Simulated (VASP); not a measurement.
# BaTiO3 (Pm-3m) in VASP: single point with r2SCAN+rVV10

Aim: the single point of BaTiO3 with r2SCAN+rVV10.

All numbers are computed with VASP 6.6.1; they aren't measurements. Logs are shortened: lines on timing, memory, paths and dates and some standing lists are left out, and cuts for length are marked.

### Step 1. The cell of the first run

The structure is cubic, space group Pm-3m (No. 221). The conventional cell has a = 3.983 Å, b = 3.983 Å, c = 3.983 Å, α = 90.00°, β = 90.00°, γ = 90.00°. Within 3.7 Å of Ba (site symmetry m-3m) lie 12 O at 2.82 Å and 8 Ti at 3.45 Å. Within 2.6 Å of Ti (site symmetry m-3m) lie 6 O at 1.99 Å. O (site symmetry 4/mmm) has 2 Ti at 1.99 Å within 2.6 Å.

### Step 2. Single point, r2SCAN+rVV10

Input file POSCAR:

```
BaTiO3
1.0
    3.9825764533      0.0000000000      0.0000000000
    0.0000000000      3.9825764533      0.0000000000
    0.0000000000      0.0000000000      3.9825764533
Ba Ti O
1 1 3
Direct
    0.0000000000      0.0000000000      0.0000000000
    0.5000000000      0.5000000000      0.5000000000
    0.5000000000      0.5000000000      0.0000000000
    0.5000000000      0.0000000000      0.5000000000
    0.0000000000      0.5000000000      0.5000000000
```

Input file INCAR.step1:

```
SYSTEM = BaTiO3
  PREC = Accurate
  ENCUT = 1480
  ISMEAR = -1
  SIGMA = 0.03
  LREAL = .False.
  LASPH = .True.
  NELM = 120
  NBANDS = 28
  GGA = PE
  ALGO = Normal
  EDIFF = 1E-5
  LWAVE = .True.
  LCHARG = .False.
  GGA_COMPAT = .False.
```

Input file INCAR.step2:

```
SYSTEM = BaTiO3
  PREC = Accurate
  ENCUT = 1480
  EDIFF = 1E-6
  ISMEAR = -1
  SIGMA = 0.03
  LREAL = .False.
  LASPH = .True.
  NELM = 120
  ALGO = Normal
  ISIF = 2
  LWAVE = .False.
  LCHARG = .False.
  METAGGA = R2SCAN
  LMIXTAU = .True.
  LUSE_VDW = .True.
  IVDW_NL = 2
  BPARAM = 11.95
  CPARAM = 0.0093
  NBANDS = 28
  ISTART = 1
  GGA_COMPAT = .False.
```

Input file KPOINTS:

```
Automatic mesh
0
Gamma
  8 8 8
  0 0 0
```

Potentials or basis: VASP PAW PBE potentials, release 64 (Ba_sv, Ti_sv, O_h).

The run is started by

```bash
$ cat potpaw_PBE.64/Ba_sv/POTCAR potpaw_PBE.64/Ti_sv/POTCAR potpaw_PBE.64/O_h/POTCAR > POTCAR
$ cp INCAR.step1 INCAR
$ mpirun -np 1 vasp_std > vasp.out
$ cp INCAR.step2 INCAR
$ mpirun -np 1 vasp_std > vasp.out
```

OUTCAR:

```text
SYSTEM = BaTiO3
   PREC = Accurate
   ENCUT = 1480
   EDIFF = 1E-6
   ISMEAR = -1
   LREAL = .False.
   LASPH = .True.
   NELM = 120
   ISIF = 2
   METAGGA = R2SCAN
   IVDW_NL = 2
   BPARAM = 11.95
   ISTART = 1

 ion  position               nearest neighbor table
   1  0.000  0.000  0.000-   3 2.82   4 2.82   5 2.82   4 2.82   5 2.82   3 2.82   5 2.82   5 2.82
                             3 2.82   4 2.82   4 2.82   3 2.82   2 3.45   2 3.45   2 3.45   2 3.45
   2  0.500  0.500  0.500-   3 1.99   4 1.99   5 1.99   3 1.99   4 1.99   5 1.99   1 3.45   1 3.45
                             1 3.45   1 3.45   1 3.45   1 3.45   1 3.45   1 3.45
   3  0.500  0.500  0.000-   2 1.99   2 1.99   1 2.82   1 2.82   1 2.82   1 2.82
   4  0.500  0.000  0.500-   2 1.99   2 1.99   1 2.82   1 2.82   1 2.82   1 2.82
   5  0.000  0.500  0.500-   2 1.99   2 1.99   1 2.82   1 2.82   1 2.82   1 2.82

  LATTYP: Found a simple cubic cell.
 ALAT       =     3.9825764533

  Lattice vectors:

 A1 = (   3.9825764533,   0.0000000000,   0.0000000000)
 A2 = (   0.0000000000,   3.9825764533,   0.0000000000)
 A3 = (   0.0000000000,   0.0000000000,   3.9825764533)

Analysis of symmetry for initial positions (statically):
=====================================================================
 Subroutine PRICEL returns:
 Original cell was already a primitive cell.

 Routine SETGRP: Setting up the symmetry group for a
 simple cubic supercell.

 Subroutine GETGRP returns: Found 48 space group operations
 (whereof 48 operations were pure point group operations)
 out of a pool of 48 trial point group operations.

The static configuration has the point symmetry O_h .

Analysis of symmetry for dynamics (positions and initial velocities):
=====================================================================
 Subroutine PRICEL returns:
 Original cell was already a primitive cell.

 Routine SETGRP: Setting up the symmetry group for a
 simple cubic supercell.

 Subroutine GETGRP returns: Found 48 space group operations
 (whereof 48 operations were pure point group operations)
 out of a pool of 48 trial point group operations.

The dynamic configuration has the point symmetry O_h .

 Subroutine INISYM returns: Found 48 space group operations
 (whereof 48 operations are pure point group operations),
 and found     1 'primitive' translations

----------------------------------------------------------------------------------------

                                     Primitive cell

  volume of cell :      63.1673

  direct lattice vectors                    reciprocal lattice vectors
     3.982576453  0.000000000  0.000000000     0.251093736  0.000000000  0.000000000
     0.000000000  3.982576453  0.000000000     0.000000000  0.251093736  0.000000000
     0.000000000  0.000000000  3.982576453     0.000000000  0.000000000  0.251093736

  length of vectors
     3.982576453  3.982576453  3.982576453     0.251093736  0.251093736  0.251093736

  position of ions in fractional coordinates (direct lattice)
     0.000000000  0.000000000  0.000000000
     0.500000000  0.500000000  0.500000000
     0.500000000  0.500000000  0.000000000
     0.500000000  0.000000000  0.500000000
     0.000000000  0.500000000  0.500000000

  ion indices of the primitive-cell ions
   primitive index   ion index
                 1           1
                 2           2
                 3           3
                 4           4
                 5           5

----------------------------------------------------------------------------------------

 KPOINTS: Automatic mesh

Automatic generation of k-mesh.
 Grid dimensions read from file:
 generate k-points for:    8    8    8

 Generating k-lattice:

  Cartesian coordinates                     Fractional coordinates (reciprocal lattice)
     0.031386717  0.000000000  0.000000000     0.125000000  0.000000000  0.000000000
     0.000000000  0.031386717  0.000000000     0.000000000  0.125000000  0.000000000
     0.000000000  0.000000000  0.031386717     0.000000000  0.000000000  0.125000000

  Length of vectors
     0.031386717  0.031386717  0.031386717

  Shift w.r.t. Gamma in fractional coordinates (k-lattice)
     0.000000000  0.000000000  0.000000000

 Subroutine IBZKPT returns following result:
 ===========================================

 Found     35 irreducible k-points:

 Following reciprocal coordinates:
            Coordinates               Weight
  0.000000  0.000000  0.000000      1.000000
  0.125000  0.000000  0.000000      6.000000
  0.250000  0.000000  0.000000      6.000000
  0.375000  0.000000  0.000000      6.000000
  0.500000  0.000000  0.000000      3.000000
  0.125000  0.125000  0.000000     12.000000
[... 16 lines left out ...]
  0.375000  0.375000  0.125000     24.000000
  0.500000  0.375000  0.125000     24.000000
 [... further k-points ...]
   k-points           NKPTS =     35   k-points in BZ     NKDIM =     35   number of bands    NBANDS=     28
   number of dos      NEDOS =    301   number of ions     NIONS =      5
   total plane-waves  NPLWV = 125000
   dimension x,y,z NGX =    50 NGY =   50 NGZ =   50
   dimension x,y,z NGXF=   100 NGYF=  100 NGZF=  100
   ions per type =               1   1   3
   NGX,Y,Z   is equivalent  to a cutoff of  20.87, 20.87, 20.87 a.u.
   NGXF,Y,Z  is equivalent  to a cutoff of  41.74, 41.74, 41.74 a.u.
 SYSTEM =  BaTiO3
   PREC   = accura    normal or accurate (medium, high low for compatibility)
   ISTART =      1    job   : 0-new  1-cont  2-samecut
   ICHARG =      0    charge: 1-file 2-atom 10-const
   ISPIN  =      1    spin polarized calculation?
   LNONCOLLINEAR =      F non collinear calculations
   LSORBIT =      F    spin-orbit coupling
   LASPH  =      T    aspherical Exc in radial PAW
   ENCUT  = 1480.0 eV 108.78 Ry   10.43 a.u.  12.49 12.49 12.49*2*pi/ulx,y,z
   NELM   =    120;   NELMIN=  2; NELMDL=  0     # of ELM steps
   EDIFF  = 0.1E-05   stopping-criterion for ELM
   LREAL  =      F    real-space projection
   EDIFFG = 0.1E-04   stopping-criterion for IOM
   NSW    =      0    number of steps for IOM
   IBRION =     -1    ionic relax: 0-MD 1-quasi-New 2-CG
   NFREE  =      0    steps in history (QN), initial steepest desc. (CG)
   ISIF   =      2    stress and relaxation
   ISYM   =      2    0-nonsym 1-usesym 2-fastsym
   POTIM  = 0.5000    time-step for ionic-motion
   TEBEG  =    0.0;   TEEND  =   0.0 temperature during run
   PSTRESS=    0.0 pullay stress
   NELECT =      40.0000    total number of electrons
   NUPDOWN=      -1.0000    fix difference up-down
   EMIN   =  10.00;   EMAX   =-10.00  energy-range for DOS
   EFERMI =   0.00;   METHOD = LEGACY
   ISMEAR =    -1;   SIGMA  =   0.03  broadening in eV -4-tet -1-fermi 0-gaus
   EFERMI_NEDOS =   21; number of points for ismear=-14 and -15
   IALGO  =     38    algorithm
   IMIX   =      4    mixing-type and parameters
     AMIX     =   0.40;   BMIX     =  1.00
     AMIX_MAG =   1.60;   BMIX_MAG =  1.00
  volume/ion in A,a.u.               =      12.63        85.25
  Fermi-wavevector in a.u.,A,eV,Ry     =   1.405823  2.656621 26.889723  1.976339
  Thomas-Fermi vector in A             =   2.528246
   LORBIT       =      0    0 simple, 1 ext, 2 COOP (PROOUT), +10 PAW based schemes
   METAGGA = R2SCAN    functional components
   LHFCALC =     F    Hartree Fock is set to
   AEXX    =    0.0000 exact exchange contribution
   IVDW_NL    =     2    kernel type
   BPARAM     =11.9500
   IVDW    =     0    specifies the selected vdW correction
   LEPSILON=     F    determine dielectric tensor
   LRPA    =     F    only Hartree local field effects (RPA)
 non-spin polarized calculation
  energy-cutoff  :     1480.00
  volume of cell :       63.17
 maximum number of plane-waves:      8217
 NGX is ok and might be reduce to    50

 number of electron      40.0000000 magnetization

 Free energy of the ion-electron system (eV)
  ---------------------------------------------------
  ext. energy  EPLUGINS =         0.00000000
  ---------------------------------------------------
  free energy    TOTEN  =       -73.35747648 eV

  energy without entropy =      -73.35747648  energy(sigma->0) =      -73.35747648

 E-fermi :   4.6880     XC(G=0): -12.0582

 val. band max:        3.9933971493   @ k =   0.5000   0.5000   0.5000
 cond. band min:       6.1664813964   @ k =   0.0000   0.0000   0.0000
 fundamental gap:      2.1730842471
 Fermi energy:         4.6880327283

 k-point     1 :       0.0000    0.0000    0.0000
  band No.  band energies     occupation
      1     -54.7960      2.00000
      2     -29.9664      2.00000
      3     -29.9664      2.00000
      4     -29.9664      2.00000
      5     -21.4139      2.00000
      6     -13.8942      2.00000
[... 20 lines left out ...]
     27       9.5729      0.00000
     28      12.4211      0.00000

 k-point     2 :       0.1250    0.0000    0.0000
  band No.  band energies     occupation
      1     -54.7958      2.00000
      2     -29.9756      2.00000
      3     -29.9660      2.00000
      4     -29.9660      2.00000
      5     -21.3936      2.00000
      6     -13.9044      2.00000
[... 20 lines left out ...]
     27       9.8969      0.00000
     28      12.8015      0.00000

 k-point     3 :       0.2500    0.0000    0.0000
  band No.  band energies     occupation
      1     -54.7954      2.00000
      2     -29.9977      2.00000
      3     -29.9653      2.00000
      4     -29.9653      2.00000
      5     -21.3438      2.00000
      6     -13.9813      2.00000
[... 20 lines left out ...]
     27      10.7568      0.00000
     28      13.1085      0.00000

 k-point     4 :       0.3750    0.0000    0.0000
  band No.  band energies     occupation
      1     -54.7950      2.00000
      2     -30.0197      2.00000
      3     -29.9645      2.00000
      4     -29.9645      2.00000
      5     -21.2928      2.00000
      6     -14.0995      2.00000
[... 20 lines left out ...]
     27      11.7922      0.00000
     28      12.9885      0.00000

 k-point     5 :       0.5000    0.0000    0.0000
  band No.  band energies     occupation
      1     -54.7948      2.00000
      2     -30.0288      2.00000
      3     -29.9642      2.00000
      4     -29.9642      2.00000
      5     -21.2713      2.00000
      6     -14.1541      2.00000
[... 20 lines left out ...]
     27      12.3063      0.00000
     28      12.9379      0.00000

 k-point     6 :       0.1250    0.1250    0.0000
  band No.  band energies     occupation
      1     -54.7956      2.00000
      2     -29.9755      2.00000
      3     -29.9750      2.00000
      4     -29.9657      2.00000
      5     -21.3743      2.00000
      6     -13.8991      2.00000
[... 463 lines left out ...]
      5     -21.2326      2.00000
      6     -13.8041      2.00000
[... 20 lines left out ...]
     27      12.7974      0.00000
     28      13.3638      0.00000

 k-point    22 :       0.5000    0.2500    0.1250
  band No.  band energies     occupation
      1     -54.7940      2.00000
      2     -30.0265      2.00000
      3     -29.9944      2.00000
      4     -29.9721      2.00000
      5     -21.2160      2.00000
      6     -13.8151      2.00000
[... 20 lines left out ...]
     27      13.1030      0.00000
     28      13.3086      0.00000

 k-point    23 :       0.3750    0.3750    0.1250
  band No.  band energies     occupation
      1     -54.7938      2.00000
      2     -30.0166      2.00000
      3     -30.0161      2.00000
      4     -29.9716      2.00000
      5     -21.1992      2.00000
      6     -13.6564      2.00000
[... 20 lines left out ...]
     27      13.0189      0.00000
     28      13.6449      0.00000

 k-point    24 :       0.5000    0.3750    0.1250
  band No.  band energies     occupation
      1     -54.7936      2.00000
      2     -30.0252      2.00000
      3     -30.0159      2.00000
      4     -29.9713      2.00000
      5     -21.1852      2.00000
      6     -13.6065      2.00000
[... 20 lines left out ...]
     27      12.8682      0.00000
     28      13.8034      0.00000

 [... further k-points ...]

------------------------ aborting loop because EDIFF is reached ----------------------------------------

  FORCE on cell =-STRESS in cart. coord.  units (eV):
  Direction    XX          YY          ZZ          XY          YZ          ZX
  --------------------------------------------------------------------------------------
  -------------------------------------------------------------------------------------
  Total        0.8729032      0.8729032      0.8729032      0.0000000      0.0000000     -0.0000000
  in kB       22.1403414     22.1403414     22.1403414      0.0000000      0.0000000     -0.0000000
  external PRESSURE =      22.1403414 kB  Pullay stress =       0.0000000 kB

 VOLUME and BASIS-vectors are now :
 -----------------------------------------------------------------------------
  energy-cutoff  :     1480.00
  volume of cell :       63.17
      direct lattice vectors                 reciprocal lattice vectors
     3.982576453  0.000000000  0.000000000     0.251093736  0.000000000  0.000000000
     0.000000000  3.982576453  0.000000000     0.000000000  0.251093736  0.000000000
     0.000000000  0.000000000  3.982576453     0.000000000  0.000000000  0.251093736

 POSITION                                       TOTAL-FORCE (eV/Angst)
 -----------------------------------------------------------------------------------
      0.00000      0.00000      0.00000         0.000000      0.000000      0.000000
      1.99129      1.99129      1.99129         0.000000      0.000000      0.000000
      1.99129      1.99129      0.00000         0.000000      0.000000      0.000000
      1.99129      0.00000      1.99129         0.000000      0.000000      0.000000
      0.00000      1.99129      1.99129         0.000000      0.000000      0.000000
 -----------------------------------------------------------------------------------
    total drift:                                0.000000     -0.000000      0.000000

  FREE ENERGIE OF THE ION-ELECTRON SYSTEM (eV)
  ---------------------------------------------------
  free  energy   TOTEN  =       -73.3574764768 eV

  energy  without entropy=      -73.3574764768  energy(sigma->0) =      -73.35747648
```

Run time: 15 min. Hardware: 1 thread of Intel Xeon Platinum 8488C (Sapphire Rapids), shared host; peak memory 1 GiB.

Results:

```
Free energy            : -73.3575 eV
Pressure               : 2.2 GPa
Band gap on the k mesh : 2.17 eV (least direct gap 2.31 eV)
```

Caveat: the PAW data sets were made with another functional, which shifts forces and pressure a little; spin-orbit coupling is left out, which moves the levels of the heavy elements. A k mesh can miss the band edges.
